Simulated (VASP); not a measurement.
# Hf (P6_3/mmc) in VASP: electric field gradients with PBEsol

Aim: the electric field gradients of Hf with PBEsol.

Program: VASP 6.6.1. These are calculated values, not measurements. Logs are shortened: lines on timing, memory, paths and dates and some standing lists are left out, and cuts for length are marked.

**1. The cell of the first run**

It takes space group P6_3/mmc (No. 194, hexagonal). The conventional cell has a = 3.197 Å, b = 3.197 Å, c = 5.058 Å, α = 90.00°, β = 90.00°, γ = 120.00°. Within 4.1 Å of Hf (site symmetry -6m2) lie 12 Hf at 3.13 to 3.20 Å.

**2. Electric field gradients, PBEsol**

File INCAR:

```
PREC = Accurate
ENCUT = 400
EDIFF = 1E-8
ISMEAR = -1
SIGMA = 0.05
LREAL = F
LASPH = T
NELM = 120
ALGO = Normal
ISIF = 2
LWAVE = F
LCHARG = F
GGA = PS
LEFG = T
NBANDS = 94
GGA_COMPAT = F
```

File KPOINTS:

```
Automatic mesh
0
Gamma
  3 3 2
```

File POSCAR:

```
Hf
1.0
    6.3934000000      0.0000000000      0.0000000000
   -3.1967000000      5.5368468166      0.0000000000
    0.0000000000      0.0000000000     10.1156000000
Hf
16
Direct
    0.1666666666      0.3333333334      0.1250000000
    0.1666666666      0.3333333334      0.6250000000
    0.1666666666      0.8333333334      0.1250000000
    0.1666666666      0.8333333334      0.6250000000
    0.6666666666      0.3333333334      0.1250000000
    0.6666666666      0.3333333334      0.6250000000
    0.6666666666      0.8333333334      0.1250000000
    0.6666666666      0.8333333334      0.6250000000
    0.3333333334      0.1666666666      0.3750000000
    0.3333333334      0.1666666666      0.8750000000
    0.3333333334      0.6666666666      0.3750000000
    0.3333333334      0.6666666666      0.8750000000
    0.8333333334      0.1666666666      0.3750000000
    0.8333333334      0.1666666666      0.8750000000
    0.8333333334      0.6666666666      0.3750000000
    0.8333333334      0.6666666666      0.8750000000
```

Potentials or basis: VASP PAW PBE potentials, release 64 (Hf_pv).

Run with:

```console
$ cat potpaw_PBE.64/Hf_pv/POTCAR > POTCAR
$ mpirun -np 1 vasp_std > vasp.out
```

OUTCAR:

```text
PREC = Accurate
   ENCUT = 400
   EDIFF = 1E-8
   ISMEAR = -1
   LREAL = F
   LASPH = T
   NELM = 120
   ISIF = 2
   GGA = PS

 ion  position               nearest neighbor table
   1  0.167  0.333  0.125-  13 3.13  14 3.13  11 3.13  12 3.13   9 3.13  10 3.13   5 3.20   5 3.20
                             7 3.20   3 3.20   3 3.20   7 3.20
   2  0.167  0.333  0.625-  13 3.13  14 3.13  11 3.13  12 3.13   9 3.13  10 3.13   6 3.20   6 3.20
                             8 3.20   4 3.20   4 3.20   8 3.20
   3  0.167  0.833  0.125-  15 3.13  16 3.13   9 3.13  10 3.13  11 3.13  12 3.13   7 3.20   7 3.20
                             1 3.20   1 3.20   5 3.20   5 3.20
   4  0.167  0.833  0.625-  15 3.13  16 3.13   9 3.13  10 3.13  11 3.13  12 3.13   8 3.20   8 3.20
                             2 3.20   2 3.20   6 3.20   6 3.20
   5  0.667  0.333  0.125-   9 3.13  10 3.13  15 3.13  16 3.13  13 3.13  14 3.13   1 3.20   1 3.20
                             7 3.20   7 3.20   3 3.20   3 3.20
   6  0.667  0.333  0.625-   9 3.13  10 3.13  15 3.13  16 3.13  13 3.13  14 3.13   2 3.20   2 3.20
                             8 3.20   8 3.20   4 3.20   4 3.20
   7  0.667  0.833  0.125-  11 3.13  12 3.13  13 3.13  14 3.13  15 3.13  16 3.13   3 3.20   3 3.20
                             5 3.20   5 3.20   1 3.20   1 3.20
   8  0.667  0.833  0.625-  11 3.13  12 3.13  13 3.13  14 3.13  15 3.13  16 3.13   4 3.20   4 3.20
                             6 3.20   6 3.20   2 3.20   2 3.20
   9  0.333  0.167  0.375-   5 3.13   6 3.13   3 3.13   4 3.13   1 3.13   2 3.13  13 3.20  13 3.20
[... 22 lines left out ...]
 A1 = (   6.3934000000,   0.0000000000,   0.0000000000)
 A2 = (  -3.1967000000,   5.5368468166,   0.0000000000)
 A3 = (   0.0000000000,   0.0000000000,  10.1156000000)

Analysis of symmetry for initial positions (statically):
=====================================================================
 Subroutine PRICEL returns following result:

  LATTYP: Found a hexagonal cell.
 ALAT       =     3.1967000000
 C/A-ratio  =     1.5821941377

  Lattice vectors:

 A1 = (   3.1967000000,   0.0000000000,   0.0000000000)
 A2 = (  -1.5983500000,   2.7684234083,   0.0000000000)
 A3 = (   0.0000000000,   0.0000000000,   5.0578000000)

   8 primitive cells build up your supercell.

 Routine SETGRP: Setting up the symmetry group for a
 hexagonal supercell.

 Subroutine GETGRP returns: Found 24 space group operations
 (whereof 12 operations were pure point group operations)
 out of a pool of 24 trial point group operations.

The static configuration has the point symmetry D_3d.
 The point group associated with its full space group is D_6h.

Analysis of symmetry for dynamics (positions and initial velocities):
=====================================================================
 Subroutine PRICEL returns following result:

  LATTYP: Found a hexagonal cell.
 ALAT       =     3.1967000000
 C/A-ratio  =     1.5821941377

  Lattice vectors:

 A1 = (   3.1967000000,   0.0000000000,   0.0000000000)
 A2 = (  -1.5983500000,   2.7684234083,   0.0000000000)
 A3 = (   0.0000000000,   0.0000000000,   5.0578000000)

   8 primitive cells build up your supercell.

 Routine SETGRP: Setting up the symmetry group for a
 hexagonal supercell.

 Subroutine GETGRP returns: Found 24 space group operations
 (whereof 12 operations were pure point group operations)
 out of a pool of 24 trial point group operations.

The dynamic configuration has the point symmetry D_3d.
 The point group associated with its full space group is D_6h.

 Subroutine INISYM returns: Found 24 space group operations
 (whereof 12 operations are pure point group operations),
 and found     8 'primitive' translations

----------------------------------------------------------------------------------------

                                     Primitive cell

  volume of cell :      44.7606

  direct lattice vectors                    reciprocal lattice vectors
[... 73 lines left out ...]
   NFREE  =      0    steps in history (QN), initial steepest desc. (CG)
   ISIF   =      2    stress and relaxation
   ISYM   =      2    0-nonsym 1-usesym 2-fastsym
   POTIM  = 0.5000    time-step for ionic-motion
   TEBEG  =    0.0;   TEEND  =   0.0 temperature during run
   PSTRESS=    0.0 pullay stress
   NELECT =     160.0000    total number of electrons
   NUPDOWN=      -1.0000    fix difference up-down
   EMIN   =  10.00;   EMAX   =-10.00  energy-range for DOS
   EFERMI =   0.00;   METHOD = LEGACY
   ISMEAR =    -1;   SIGMA  =   0.05  broadening in eV -4-tet -1-fermi 0-gaus
   EFERMI_NEDOS =   21; number of points for ismear=-14 and -15
   IALGO  =     38    algorithm
   IMIX   =      4    mixing-type and parameters
     AMIX     =   0.40;   BMIX     =  1.00
     AMIX_MAG =   1.60;   BMIX_MAG =  1.00
  volume/ion in A,a.u.               =      22.38       151.03
  Fermi-wavevector in a.u.,A,eV,Ry     =   1.251563  2.365112 21.312311  1.566411
  Thomas-Fermi vector in A             =   2.385505
   LORBIT       =      0    0 simple, 1 ext, 2 COOP (PROOUT), +10 PAW based schemes
   GGA     = PS    functional components
   LHFCALC =     F    Hartree Fock is set to
   AEXX    =    0.0000 exact exchange contribution
   IVDW    =     0    specifies the selected vdW correction
   LEPSILON=     F    determine dielectric tensor
   LRPA    =     F    only Hartree local field effects (RPA)
 non-spin polarized calculation
  energy-cutoff  :      400.00
  volume of cell :      358.08
 maximum number of plane-waves:      6525
 NGX is ok and might be reduce to    42

 number of electron     159.9999906 magnetization

 Free energy of the ion-electron system (eV)
  ---------------------------------------------------
  ext. energy  EPLUGINS =         0.00000000
  ---------------------------------------------------
  free energy    TOTEN  =      -167.71852592 eV

  energy without entropy =     -167.52419327  energy(sigma->0) =     -167.62135959

 E-fermi :   4.8074     XC(G=0): -11.3896

 val. band max:        4.7286912112   @ k =   0.3333   0.0000   0.0000
 cond. band min:       4.8110006942   @ k =   0.3333   0.3333   0.5000
 fundamental gap:      0.0823094830
 Fermi energy:         4.8073852228

 k-point     1 :       0.0000    0.0000    0.0000
  band No.  band energies     occupation
      1     -26.2671      2.00000
      2     -26.1700      2.00000
      3     -26.1700      2.00000
      4     -26.1700      2.00000
      5     -26.1700      2.00000
      6     -26.1700      2.00000
[... 559 lines left out ...]
     91       5.7692      0.00000
     92       5.7692      0.00000
 [bands above 92 left out]

------------------------ aborting loop because EDIFF is reached ----------------------------------------

  FORCE on cell =-STRESS in cart. coord.  units (eV):
  Direction    XX          YY          ZZ          XY          YZ          ZX
  --------------------------------------------------------------------------------------
  -------------------------------------------------------------------------------------
  Total       -9.5187708     -9.5187708     -8.0251403      0.0000000      0.0000000      0.0000000
  in kB      -42.5897821    -42.5897821    -35.9068396      0.0000000      0.0000000      0.0000000
  external PRESSURE =     -40.3621346 kB  Pullay stress =       0.0000000 kB

 VOLUME and BASIS-vectors are now :
 -----------------------------------------------------------------------------
  energy-cutoff  :      400.00
  volume of cell :      358.08
      direct lattice vectors                 reciprocal lattice vectors
     6.393400000  0.000000000  0.000000000     0.156411299  0.090304106  0.000000000
    -3.196700000  5.536846817  0.000000000     0.000000000  0.180608211  0.000000000
     0.000000000  0.000000000 10.115600000     0.000000000  0.000000000  0.098857211

 POSITION                                       TOTAL-FORCE (eV/Angst)
 -----------------------------------------------------------------------------------
     -0.00000      1.84562      1.26445         0.000000     -0.000000     -0.000000
     -0.00000      1.84562      6.32225         0.000000      0.000000      0.000000
     -1.59835      4.61404      1.26445         0.000000     -0.000000     -0.000000
     -1.59835      4.61404      6.32225         0.000000      0.000000     -0.000000
      3.19670      1.84562      1.26445         0.000000     -0.000000     -0.000000
      3.19670      1.84562      6.32225         0.000000      0.000000      0.000000
[... 8 lines left out ...]
      3.19670      3.69123      3.79335        -0.000000     -0.000000      0.000000
      3.19670      3.69123      8.85115        -0.000000      0.000000     -0.000000
 -----------------------------------------------------------------------------------
    total drift:                               -0.000001      0.000000     -0.000000

  FREE ENERGIE OF THE ION-ELECTRON SYSTEM (eV)
  ---------------------------------------------------
  free  energy   TOTEN  =      -167.7185259187 eV

  energy  without entropy=     -167.5241932675  energy(sigma->0) =     -167.62135959

 Electric field gradients (V/A^2)
---------------------------------------------------------------------
 ion       V_xx      V_yy      V_zz      V_xy      V_xz      V_yz
---------------------------------------------------------------------
   1     -36.534   -36.533    73.067     0.001     0.000    -0.000
   2     -36.534   -36.533    73.067     0.001     0.000    -0.000
   3     -36.534   -36.533    73.067     0.001     0.000    -0.000
   4     -36.534   -36.533    73.067     0.001     0.000    -0.000
   5     -36.534   -36.533    73.067     0.001     0.000    -0.000
   6     -36.534   -36.533    73.067     0.001     0.000    -0.000
[... 8 lines left out ...]
  15     -36.534   -36.533    73.067     0.001    -0.000     0.000
  16     -36.534   -36.533    73.067     0.001    -0.000     0.000
---------------------------------------------------------------------

 Electric field gradients after diagonalization (V/A^2)
 (convention: |V_zz| > |V_xx| > |V_yy|)
----------------------------------------------------------------------
 ion       V_xx      V_yy      V_zz     asymmetry (V_yy - V_xx)/ V_zz
----------------------------------------------------------------------
   1     -36.534   -36.533    73.067       0.000
   2     -36.534   -36.533    73.067       0.000
   3     -36.534   -36.533    73.067       0.000
   4     -36.534   -36.533    73.067       0.000
   5     -36.534   -36.533    73.067       0.000
   6     -36.534   -36.533    73.067       0.000
[... 8 lines left out ...]
  15     -36.534   -36.533    73.067       0.000
  16     -36.534   -36.533    73.067       0.000
----------------------------------------------------------------------

           NMR quadrupolar parameters

 Cq : quadrupolar parameter    Cq=e*Q*V_zz/h
 eta: asymmetry parameters     (V_yy - V_xx)/ V_zz
 Q  : nuclear electric quadrupole moment in mb (millibarn)
----------------------------------------------------------------------
 ion       Cq(MHz)       eta       Q (mb)
----------------------------------------------------------------------
   1       0.177       0.000       1.000
   2       0.177       0.000       1.000
   3       0.177       0.000       1.000
   4       0.177       0.000       1.000
   5       0.177       0.000       1.000
   6       0.177       0.000       1.000
[... 8 lines left out ...]
  15       0.177       0.000       1.000
  16       0.177       0.000       1.000
----------------------------------------------------------------------
```

Run time: 4.3 min. Hardware: 1 thread of Intel Xeon (Emerald Rapids), shared host; peak memory 0.37 GiB.

What came out:

* Free energy: -167.7185 eV
* Pressure: -4.0 GPa
* Band gap on the k mesh: zero (bands 80 and 81 overlap by 1.15 eV)
* Largest electric field gradient by atom: Hf +73.1 V/Å²

Electric field gradients, principal values (V/Å²):
| atom | least | middle | greatest (by size) |
| --- | --- | --- | --- |
| 1 Hf | -36.533 | -36.534 | 73.067 |
| 2 Hf | -36.533 | -36.534 | 73.067 |
| 3 Hf | -36.533 | -36.534 | 73.067 |
| 4 Hf | -36.533 | -36.534 | 73.067 |
| 5 Hf | -36.533 | -36.534 | 73.067 |
| 6 Hf | -36.533 | -36.534 | 73.067 |
| 7 Hf | -36.533 | -36.534 | 73.067 |
| 8 Hf | -36.533 | -36.534 | 73.067 |
| 9 Hf | -36.533 | -36.534 | 73.067 |
| 10 Hf | -36.533 | -36.534 | 73.067 |
| 11 Hf | -36.533 | -36.534 | 73.067 |
| 12 Hf | -36.533 | -36.534 | 73.067 |
| 13 Hf | -36.533 | -36.534 | 73.067 |
| 14 Hf | -36.533 | -36.534 | 73.067 |
| 15 Hf | -36.533 | -36.534 | 73.067 |
| 16 Hf | -36.533 | -36.534 | 73.067 |

Caveat: the k points lie up to 0.38 Å⁻¹ apart, too coarse for converged energies and pressures of a metal; without QUAD_EFG the Cq values of the log hold for a quadrupole moment of 1 mb, not for the nuclei; the PAW data sets were made with another functional, which shifts forces and pressure a little; spin-orbit coupling is left out, which moves the levels of the heavy elements.

The gap in the log of VASP goes by the Fermi energy; the results here count the filled bands.